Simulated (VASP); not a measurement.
# Co: single point with RPBE

Co:

```xyz
1
Lattice="0.0000 1.7657 1.7657 1.7657 0.0000 1.7657 1.7657 1.7657 0.0000" Properties=species:S:1:pos:R:3 pbc="T T T"
Co    0.0000    0.0000    0.0000
```

This cell differs from its parent crystal: volume scaled by 1.04.

```
Program                : VASP 6.6.1
Task                   : single point
Functional             : RPBE
Potentials or basis    : VASP PAW PBE potentials, release 64 (Co)
Cutoff                 : 600 eV
k mesh                 : 17 × 17 × 17
Occupations            : fermi-dirac, width 0.1 eV
Spin                   : no spin polarisation
Dipole correction      : no
Further INCAR settings : ALGO = Normal; EDIFF = 1e-06; NBANDS = 10
```

```json
{
  "Pressure": "-8.6 GPa"
}
```

Levels at points of the mesh, in eV from the Fermi level:
| k point | band 1 | band 2 | band 3 | band 4 | band 5 | band 6 | band 7 | band 8 |
| --- | --- | --- | --- | --- | --- | --- | --- | --- |
| (0.00, 0.00, 0.00) | -8.65 | -1.72 | -1.72 | -1.72 | -0.51 | -0.51 | 22.98 | 27.53 |

It took 28 s on 1 thread of Intel Xeon 8259CL (shared host), peak memory 0.14 GiB.

Caveat: the PAW data sets were made with another functional, which shifts forces and pressure a little; the run has no spin polarisation. Spin polarisation is off, so any magnetic state and its effect on volume and gap are missing.
